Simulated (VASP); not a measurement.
# BeTe (P6_3/mmc) in VASP: notebook, part 2 of 2

VASP 6.6.1.

## Step 3: Single point, PBE0

File POSCAR:

```
BeTe
1.0
    4.0308527429      0.0000000000      0.0000000000
   -2.0154263714      3.4908208742      0.0000000000
    0.0000000000      0.0000000000      8.1440445297
Be Te
2 2
Direct
    0.3333333333      0.6666666667      0.2500000000
    0.6666666667      0.3333333333      0.7500000000
    0.6666666667      0.3333333333      0.2500000000
    0.3333333333      0.6666666667      0.7500000000
```

File INCAR.step1:

```
ALGO     = Normal         # electronic algorithm
EDIFF    = 1E-5           # SCF threshold, eV
ENCUT    = 520            # plane-wave cutoff, eV
GGA      = PE             # functional
ISIF     = 2              # what is computed and relaxed
ISMEAR   = 0              # smearing method
LASPH    = T              # aspherical terms in the spheres
LCHARG   = F              # write CHGCAR
LREAL    = F              # projectors in reciprocal space
LWAVE    = T              # write WAVECAR
NBANDS   = 16             # bands
NELM     = 80             # most SCF steps
PREC     = Accurate       # precision mode
SIGMA    = 0.01           # smearing width, eV
```

File INCAR.step2:

```
AEXX     = 0.25           # exact-exchange fraction
ALGO     = Normal         # electronic algorithm
EDIFF    = 1E-7           # SCF threshold, eV
ENCUT    = 520            # plane-wave cutoff, eV
GGA      = PE             # functional
ISIF     = 2              # what is computed and relaxed
ISMEAR   = 0              # smearing method
ISTART   = 1            
LASPH    = T              # aspherical terms in the spheres
LCHARG   = F              # write CHGCAR
LHFCALC  = T              # exact exchange
LREAL    = F              # projectors in reciprocal space
LWAVE    = F              # write WAVECAR
NBANDS   = 16             # bands
NELM     = 80             # most SCF steps
PREC     = Accurate       # precision mode
PRECFOCK = Normal       
SIGMA    = 0.01           # smearing width, eV
```

File KPOINTS:

```
k-points
0
Gamma
  6 6 2
```

Potentials or basis: VASP PAW PBE potentials, release 64 (Be, Te).

The run is started by

```bash
$ cat potpaw_PBE.64/Be/POTCAR potpaw_PBE.64/Te/POTCAR > POTCAR
$ cp INCAR.step1 INCAR
$ mpirun -np 1 vasp_std > vasp.out
$ cp INCAR.step2 INCAR
$ mpirun -np 1 vasp_std > vasp.out
```

OUTCAR:

```text
AEXX = 0.25
   EDIFF = 1E-7
   ENCUT = 520
   GGA = PE
   ISIF = 2
   ISMEAR = 0
   ISTART = 1
   LASPH = T
   LHFCALC = T
   LREAL = F
   NELM = 80
   PREC = Accurate
   PRECFOCK = Normal

 ion  position               nearest neighbor table
   1  0.333  0.667  0.250-   3 2.33   3 2.33   3 2.33
   2  0.667  0.333  0.750-   4 2.33   4 2.33   4 2.33
   3  0.667  0.333  0.250-   1 2.33   1 2.33   1 2.33
   4  0.333  0.667  0.750-   2 2.33   2 2.33   2 2.33

  LATTYP: Found a hexagonal cell.
 ALAT       =     4.0308527429
 C/A-ratio  =     2.0204272022

  Lattice vectors:

 A1 = (   4.0308527429,   0.0000000000,   0.0000000000)
 A2 = (  -2.0154263714,   3.4908208742,   0.0000000000)
 A3 = (   0.0000000000,   0.0000000000,   8.1440445297)

Analysis of symmetry for initial positions (statically):
=====================================================================
 Subroutine PRICEL returns:
 Original cell was already a primitive cell.

 Routine SETGRP: Setting up the symmetry group for a
 hexagonal supercell.

 Subroutine GETGRP returns: Found 24 space group operations
 (whereof 12 operations were pure point group operations)
 out of a pool of 24 trial point group operations.

The static configuration has the point symmetry D_3d.
 The point group associated with its full space group is D_6h.

Analysis of symmetry for dynamics (positions and initial velocities):
=====================================================================
 Subroutine PRICEL returns:
 Original cell was already a primitive cell.

 Routine SETGRP: Setting up the symmetry group for a
 hexagonal supercell.

 Subroutine GETGRP returns: Found 24 space group operations
 (whereof 12 operations were pure point group operations)
 out of a pool of 24 trial point group operations.

The dynamic configuration has the point symmetry D_3d.
[... 119 lines left out ...]
   LHFCALC =     T    Hartree Fock is set to
   PRECFOCK=normal    Normal, Fast or Accurate (Low or Medium for compatibility)
   ENCUT4O =  -1.0   cutoff for four orbital integrals eV
   NKREDX  =     1    reduce k-point grid by
   NKREDY  =     1    reduce k-point grid by
   NKREDZ  =     1    reduce k-point grid by
   AEXX    =    0.2500 exact exchange contribution
   HFSCREEN=    0.0000 screening length (either q_TF or 0.3 A-1)
   HFSCREENC=   0.0000 screening length for correlation (either q_TF or 0.3 A-1)
   ENCUTFOCK=  -1.0 apply spherical cutoff to Coloumb kernel
   IVDW    =     0    specifies the selected vdW correction
   LEPSILON=     F    determine dielectric tensor
   LRPA    =     F    only Hartree local field effects (RPA)
 non-spin polarized calculation
 Gauss-broadening in eV      SIGMA  =   0.01
  energy-cutoff  :      520.00
  volume of cell :      114.59
 maximum number of plane-waves:      3114
 NGX is ok and might be reduce to    30

 number of electron      16.0000001 magnetization

 Free energy of the ion-electron system (eV)
  ---------------------------------------------------
  ext. energy  EPLUGINS =         0.00000000
  ---------------------------------------------------
  free energy    TOTEN  =       -17.66812971 eV

  energy without entropy =      -17.66812971  energy(sigma->0) =      -17.66812971

 E-fermi :   1.4755     XC(G=0):  -6.2794

 val. band max:        1.4305022620   @ k =   0.3333   0.1667   0.0000
 cond. band min:       5.7180696258   @ k =   0.3333   0.3333   0.5000
 fundamental gap:      4.2875673637
 Fermi energy:         1.4755474646

 k-point     1 :       0.0000    0.0000    0.0000
  band No.  band energies     occupation
      1     -10.7737      2.00000
      2     -10.4391      2.00000
      3      -1.9307      2.00000
      4       0.6571      2.00000
      5       0.6978      2.00000
      6       0.6978      2.00000
[... 243 lines left out ...]
      3      -3.1377      2.00000
      4      -3.1377      2.00000
      5      -2.4548      2.00000
      6      -2.4548      2.00000
[... 8 lines left out ...]
     15      11.0902      0.00000
     16      11.0902      0.00000

------------------------ aborting loop because EDIFF is reached ----------------------------------------

  FORCE on cell =-STRESS in cart. coord.  units (eV):
  Direction    XX          YY          ZZ          XY          YZ          ZX
  --------------------------------------------------------------------------------------
  -------------------------------------------------------------------------------------
  Total       -0.4917434     -0.4917434     -0.0124060     -0.0000000     -0.0000000     -0.0000000
  in kB       -6.8751866     -6.8751866     -0.1734518     -0.0000000     -0.0000000     -0.0000000
  external PRESSURE =      -4.6412750 kB  Pullay stress =       0.0000000 kB

 VOLUME and BASIS-vectors are now :
 -----------------------------------------------------------------------------
  energy-cutoff  :      520.00
  volume of cell :      114.59
      direct lattice vectors                 reciprocal lattice vectors
     4.030852743  0.000000000  0.000000000     0.248086463  0.143232786  0.000000000
    -2.015426371  3.490820874  0.000000000     0.000000000  0.286465572  0.000000000
     0.000000000  0.000000000  8.144044530     0.000000000  0.000000000  0.122789113

 POSITION                                       TOTAL-FORCE (eV/Angst)
 -----------------------------------------------------------------------------------
     -0.00000      2.32721      2.03601         0.000000     -0.000000     -0.000000
      2.01543      1.16361      6.10803         0.000000      0.000000     -0.000000
      2.01543      1.16361      2.03601        -0.000000      0.000000      0.000000
     -0.00000      2.32721      6.10803         0.000000      0.000000     -0.000000
 -----------------------------------------------------------------------------------
    total drift:                                0.000000     -0.000000     -0.000000

  FREE ENERGIE OF THE ION-ELECTRON SYSTEM (eV)
  ---------------------------------------------------
  free  energy   TOTEN  =       -17.6681297140 eV

  energy  without entropy=      -17.6681297140  energy(sigma->0) =      -17.66812971
```

OSZICAR.step1:

```text
N       E                     dE             d eps       ncg     rms          rms(c)
DAV:   1     0.565883799054E+02    0.56588E+02   -0.55074E+03   448   0.778E+02
DAV:   2    -0.100504654018E+02   -0.66639E+02   -0.61068E+02   632   0.125E+02
DAV:   3    -0.143993378150E+02   -0.43489E+01   -0.43288E+01   616   0.363E+01
DAV:   4    -0.144889754787E+02   -0.89638E-01   -0.89628E-01   632   0.567E+00
DAV:   5    -0.144895789992E+02   -0.60352E-03   -0.60351E-03   632   0.439E-01    0.524E+00
DAV:   6    -0.143294784194E+02    0.16010E+00   -0.10268E-01   576   0.152E+00    0.331E+00
DAV:   7    -0.142792170055E+02    0.50261E-01   -0.22734E-01   544   0.221E+00    0.356E-01
DAV:   8    -0.142803082286E+02   -0.10912E-02   -0.12361E-02   488   0.628E-01    0.570E-02
DAV:   9    -0.142803416198E+02   -0.33391E-04   -0.28870E-04   632   0.108E-01    0.454E-02
DAV:  10    -0.142804801306E+02   -0.13851E-03   -0.15455E-04   496   0.658E-02    0.831E-03
DAV:  11    -0.142804903880E+02   -0.10257E-04   -0.88820E-06   472   0.169E-02    0.476E-03
DAV:  12    -0.142804940215E+02   -0.36335E-05   -0.64240E-06   400   0.134E-02
   1 F= -.14280494E+02 E0= -.14280494E+02  d E =-.244372E-21
```

Wall time 24 min (1 thread of AMD EPYC 9R45 (Zen 5), shared host); peak memory 0.24 GiB.

Results:

```
Free energy            : -17.6681 eV
Pressure               : -0.5 GPa
Band gap on the k mesh : 4.29 eV (least direct gap 4.42 eV)
```

Caveat: the PAW data sets were made with another functional, which shifts forces and pressure a little; spin-orbit coupling is left out, which moves the levels of the heavy elements.
